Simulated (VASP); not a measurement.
# Hf (P6_3/mmc) in VASP: single point with LDA

Aim: the single point of Hf with LDA.

All numbers are computed with VASP 6.6.1; they aren't measurements. Logs are shortened: lines on timing, memory, paths and dates and some standing lists are left out, and cuts for length are marked.

**1. The cell of the first run**

Symmetry: P6_3/mmc, No. 194, hexagonal system. Conventional cell: a = 3.059 Å, b = 3.059 Å, c = 5.024 Å, α = 90.00°, β = 90.00°, γ = 120.00°. Within 4.0 Å of Hf (site symmetry -6m2) lie 12 Hf at 3.06 to 3.07 Å.

**2. Single point, LDA**

INCAR reads:

```
SYSTEM = Hf
PREC = Accurate ; ENCUT = 500
EDIFF = 1E-6 ; ISMEAR = 0
SIGMA = 0.1 ; LREAL = .FALSE.
LASPH = .TRUE. ; NELM = 120
ALGO = Normal ; ISIF = 2
LWAVE = .FALSE. ; LCHARG = .TRUE.
GGA = CA ; LELF = .TRUE.
LVHAR = .TRUE. ; NBANDS = 17
GGA_COMPAT = .FALSE.
```

KPOINTS reads:

```
Automatic mesh
0
G
  12 12 7
  0 0 0
```

POSCAR reads:

```
Hf
1.0
    3.0592956230      0.0000000000      0.0000000000
   -1.5296478115      2.6494277272      0.0000000000
    0.0000000000      0.0000000000      5.0239962095
Hf
2
Direct
    0.6666666667      0.3333333333      0.2500000000
    0.3333333333      0.6666666667      0.7500000000
```

Potentials or basis: VASP PAW LDA potentials, release 64 (Hf_pv).

Launch:

```
cat potpaw_LDA.64/Hf_pv/POTCAR > POTCAR
mpirun -np 1 vasp_std > vasp.out
```

OUTCAR:

```text
SYSTEM = Hf
   PREC = Accurate
   ENCUT = 500
   EDIFF = 1E-6
   ISMEAR = 0
   LREAL = .FALSE.
   LASPH = .TRUE.
   NELM = 120
   ISIF = 2
   GGA = CA

 ion  position               nearest neighbor table
   1  0.667  0.333  0.250-   2 3.07   2 3.07   2 3.07   2 3.07   2 3.07   2 3.07
   2  0.333  0.667  0.750-   1 3.07   1 3.07   1 3.07   1 3.07   1 3.07   1 3.07

  LATTYP: Found a hexagonal cell.
 ALAT       =     3.0592956230
 C/A-ratio  =     1.6422068439

  Lattice vectors:

 A1 = (   3.0592956230,   0.0000000000,   0.0000000000)
 A2 = (  -1.5296478115,   2.6494277272,   0.0000000000)
 A3 = (   0.0000000000,   0.0000000000,   5.0239962095)

Analysis of symmetry for initial positions (statically):
=====================================================================
 Subroutine PRICEL returns:
 Original cell was already a primitive cell.

 Routine SETGRP: Setting up the symmetry group for a
 hexagonal supercell.

 Subroutine GETGRP returns: Found 24 space group operations
 (whereof 12 operations were pure point group operations)
 out of a pool of 24 trial point group operations.

The static configuration has the point symmetry D_3d.
 The point group associated with its full space group is D_6h.

Analysis of symmetry for dynamics (positions and initial velocities):
=====================================================================
 Subroutine PRICEL returns:
 Original cell was already a primitive cell.

 Routine SETGRP: Setting up the symmetry group for a
 hexagonal supercell.

 Subroutine GETGRP returns: Found 24 space group operations
 (whereof 12 operations were pure point group operations)
 out of a pool of 24 trial point group operations.

The dynamic configuration has the point symmetry D_3d.
 The point group associated with its full space group is D_6h.

 Subroutine INISYM returns: Found 24 space group operations
 (whereof 12 operations are pure point group operations),
 and found     1 'primitive' translations

----------------------------------------------------------------------------------------

                                     Primitive cell

  volume of cell :      40.7214

  direct lattice vectors                    reciprocal lattice vectors
     3.059295623  0.000000000  0.000000000     0.326872628  0.188720000  0.000000000
    -1.529647812  2.649427727  0.000000000     0.000000000  0.377439999  0.000000000
     0.000000000  0.000000000  5.023996209     0.000000000  0.000000000  0.199044736

  length of vectors
     3.059295623  3.059295623  5.023996209     0.377439999  0.377439999  0.199044736

  position of ions in fractional coordinates (direct lattice)
     0.666666667  0.333333333  0.250000000
     0.333333333  0.666666667  0.750000000

  ion indices of the primitive-cell ions
   primitive index   ion index
                 1           1
                 2           2

----------------------------------------------------------------------------------------

 KPOINTS: Automatic mesh

Automatic generation of k-mesh.
 Grid dimensions read from file:
 generate k-points for:   12   12    7

 Generating k-lattice:

  Cartesian coordinates                     Fractional coordinates (reciprocal lattice)
     0.027239386  0.015726667  0.000000000     0.083333333  0.000000000  0.000000000
     0.000000000  0.031453333  0.000000000     0.000000000  0.083333333  0.000000000
     0.000000000  0.000000000  0.028434962     0.000000000  0.000000000  0.142857143

  Length of vectors
     0.031453333  0.031453333  0.028434962

  Shift w.r.t. Gamma in fractional coordinates (k-lattice)
     0.000000000  0.000000000  0.000000000

 Subroutine IBZKPT returns following result:
 ===========================================

 Found     76 irreducible k-points:

 Following reciprocal coordinates:
            Coordinates               Weight
  0.000000  0.000000  0.000000      1.000000
  0.083333  0.000000  0.000000      6.000000
  0.166667  0.000000  0.000000      6.000000
  0.250000  0.000000  0.000000      6.000000
  0.333333  0.000000  0.000000      6.000000
  0.416667  0.000000  0.000000      6.000000
[... 16 lines left out ...]
  0.250000  0.000000  0.142857     12.000000
  0.333333  0.000000  0.142857     12.000000
 [... further k-points ...]
   k-points           NKPTS =     76   k-points in BZ     NKDIM =     76   number of bands    NBANDS=     17
   number of dos      NEDOS =    301   number of ions     NIONS =      2
   total plane-waves  NPLWV =  23040
   dimension x,y,z NGX =    24 NGY =   24 NGZ =   40
   dimension x,y,z NGXF=    48 NGYF=   48 NGZF=   80
   ions per type =               2
   NGX,Y,Z   is equivalent  to a cutoff of  13.04, 13.04, 13.24 a.u.
   NGXF,Y,Z  is equivalent  to a cutoff of  26.08, 26.08, 26.47 a.u.
 SYSTEM =  Hf
   PREC   = accura    normal or accurate (medium, high low for compatibility)
   ISTART =      0    job   : 0-new  1-cont  2-samecut
   ICHARG =      2    charge: 1-file 2-atom 10-const
   ISPIN  =      1    spin polarized calculation?
   LNONCOLLINEAR =      F non collinear calculations
   LSORBIT =      F    spin-orbit coupling
   LASPH  =      T    aspherical Exc in radial PAW
   ENCUT  =  500.0 eV  36.75 Ry    6.06 a.u.   5.58  5.58  9.16*2*pi/ulx,y,z
   NELM   =    120;   NELMIN=  2; NELMDL= -5     # of ELM steps
   EDIFF  = 0.1E-05   stopping-criterion for ELM
   LREAL  =      F    real-space projection
   EDIFFG = 0.1E-04   stopping-criterion for IOM
   NSW    =      0    number of steps for IOM
   IBRION =     -1    ionic relax: 0-MD 1-quasi-New 2-CG
   NFREE  =      0    steps in history (QN), initial steepest desc. (CG)
   ISIF   =      2    stress and relaxation
   ISYM   =      2    0-nonsym 1-usesym 2-fastsym
   POTIM  = 0.5000    time-step for ionic-motion
   TEBEG  =    0.0;   TEEND  =   0.0 temperature during run
   PSTRESS=    0.0 pullay stress
   NELECT =      20.0000    total number of electrons
   NUPDOWN=      -1.0000    fix difference up-down
   EMIN   =  10.00;   EMAX   =-10.00  energy-range for DOS
   EFERMI =   0.00;   METHOD = LEGACY
   ISMEAR =     0;   SIGMA  =   0.10  broadening in eV -4-tet -1-fermi 0-gaus
   EFERMI_NEDOS =   21; number of points for ismear=-14 and -15
   IALGO  =     38    algorithm
   IMIX   =      4    mixing-type and parameters
     AMIX     =   0.40;   BMIX     =  1.00
     AMIX_MAG =   1.60;   BMIX_MAG =  1.00
  volume/ion in A,a.u.               =      20.36       137.40
  Fermi-wavevector in a.u.,A,eV,Ry     =   1.291647  2.440859 22.699312  1.668352
  Thomas-Fermi vector in A             =   2.423404
   LORBIT       =      0    0 simple, 1 ext, 2 COOP (PROOUT), +10 PAW based schemes
   GGA     = CA    functional components
   LHFCALC =     F    Hartree Fock is set to
   AEXX    =    0.0000 exact exchange contribution
   IVDW    =     0    specifies the selected vdW correction
   LEPSILON=     F    determine dielectric tensor
   LRPA    =     F    only Hartree local field effects (RPA)
 non-spin polarized calculation
 Gauss-broadening in eV      SIGMA  =   0.10
  energy-cutoff  :      500.00
  volume of cell :       40.72
 maximum number of plane-waves:      1053
 NGX is ok and might be reduce to    24

 number of electron      20.0000003 magnetization

 Free energy of the ion-electron system (eV)
  ---------------------------------------------------
  ext. energy  EPLUGINS =         0.00000000
  ---------------------------------------------------
  free energy    TOTEN  =       -21.36986929 eV

  energy without entropy =      -21.35970787  energy(sigma->0) =      -21.36478858

 E-fermi :   5.4749     XC(G=0): -11.9061

 val. band max:        5.4601170276   @ k =   0.3333   0.3333   0.4286
 cond. band min:       5.4906367721   @ k =   0.1667   0.1667   0.4286
 fundamental gap:      0.0305197445
 Fermi energy:         5.4748547107

 k-point     1 :       0.0000    0.0000    0.0000
  band No.  band energies     occupation
      1     -25.3732      2.00000
      2     -24.3520      2.00000
      3     -24.3520      2.00000
      4     -24.2564      2.00000
      5     -24.2086      2.00000
      6     -24.2086      2.00000
[... 9 lines left out ...]
     16       8.5467      0.00000
     17      11.3144      0.00000

 k-point     2 :       0.0833    0.0000    0.0000
  band No.  band energies     occupation
      1     -25.3484      2.00000
      2     -24.4136      2.00000
      3     -24.3710      2.00000
      4     -24.2728      2.00000
      5     -24.2652      2.00000
      6     -24.2177      2.00000
[... 9 lines left out ...]
     16       8.3162      0.00000
     17      11.4880      0.00000

 k-point     3 :       0.1667    0.0000    0.0000
  band No.  band energies     occupation
      1     -25.2776      2.00000
      2     -24.5811      2.00000
      3     -24.4426      2.00000
      4     -24.4211      2.00000
      5     -24.2923      2.00000
      6     -24.2439      2.00000
[... 9 lines left out ...]
     16       8.3719      0.00000
     17      11.8242      0.00000

 k-point     4 :       0.2500    0.0000    0.0000
  band No.  band energies     occupation
      1     -25.1709      2.00000
      2     -24.8076      2.00000
      3     -24.6624      2.00000
      4     -24.4865      2.00000
      5     -24.3388      2.00000
      6     -24.2816      2.00000
[... 9 lines left out ...]
     16       9.3931      0.00000
     17      12.1109      0.00000
[... 343 lines left out ...]
      1     -25.2388      2.00000
      2     -24.5692      2.00000
      3     -24.4840      2.00000
      4     -24.4125      2.00000
      5     -24.3072      2.00000
      6     -24.2528      2.00000
[... 9 lines left out ...]
     16       8.5034      0.00000
     17      11.7663      0.00000

 k-point    23 :       0.2500    0.0000    0.1429
  band No.  band energies     occupation
      1     -25.1557      2.00000
      2     -24.7832      2.00000
      3     -24.6920      2.00000
      4     -24.4765      2.00000
      5     -24.3510      2.00000
      6     -24.2920      2.00000
[... 9 lines left out ...]
     16       9.3273      0.00000
     17      11.9774      0.00000

 k-point    24 :       0.3333    0.0000    0.1429
  band No.  band energies     occupation
      1     -25.1269      2.00000
      2     -24.9460      2.00000
      3     -24.8696      2.00000
      4     -24.5383      2.00000
      5     -24.4065      2.00000
      6     -24.3324      2.00000
[... 9 lines left out ...]
     16      10.5100      0.00000
     17      12.1282      0.00000

 [... further k-points ...]

------------------------ aborting loop because EDIFF is reached ----------------------------------------

  FORCE on cell =-STRESS in cart. coord.  units (eV):
  Direction    XX          YY          ZZ          XY          YZ          ZX
  --------------------------------------------------------------------------------------
  -------------------------------------------------------------------------------------
  Total        1.0629728      1.0629728      0.0143389      0.0000000      0.0000000      0.0000000
  in kB       41.8224933     41.8224933      0.5641604      0.0000000      0.0000000      0.0000000
  external PRESSURE =      28.0697157 kB  Pullay stress =       0.0000000 kB

 VOLUME and BASIS-vectors are now :
 -----------------------------------------------------------------------------
  energy-cutoff  :      500.00
  volume of cell :       40.72
      direct lattice vectors                 reciprocal lattice vectors
     3.059295623  0.000000000  0.000000000     0.326872628  0.188720000  0.000000000
    -1.529647812  2.649427727  0.000000000     0.000000000  0.377439999  0.000000000
     0.000000000  0.000000000  5.023996209     0.000000000  0.000000000  0.199044736

 POSITION                                       TOTAL-FORCE (eV/Angst)
 -----------------------------------------------------------------------------------
      1.52965      0.88314      1.25600        -0.000000      0.000000      0.000000
     -0.00000      1.76629      3.76800         0.000000     -0.000000      0.000000
 -----------------------------------------------------------------------------------
    total drift:                               -0.000000      0.000000     -0.000000

  FREE ENERGIE OF THE ION-ELECTRON SYSTEM (eV)
  ---------------------------------------------------
  free  energy   TOTEN  =       -21.3698692856 eV

  energy  without entropy=      -21.3597078677  energy(sigma->0) =      -21.36478858
```

Wall time 32 s (1 thread of Intel Xeon 8481C, shared host); peak memory 0.17 GiB.

Results:

```
Free energy            : -21.3699 eV
Pressure               : 2.8 GPa
Band gap on the k mesh : zero (bands 10 and 11 overlap by 1.28 eV)
```

Levels at points of the mesh, in eV from the Fermi level:
```csv
k point,band 8,band 9,band 10,band 11,band 12,band 13
"(0.00, 0.00, 0.00)",-4.09,0.85,1.05,1.21,1.21,2.02
"(0.50, 0.00, 0.00)",-3.13,-2.61,-0.36,0.75,0.96,1.61
```

Caveat: spin-orbit coupling is left out, which moves the levels of the heavy elements.

The gap in the log of VASP goes by the Fermi energy; the results here count the filled bands.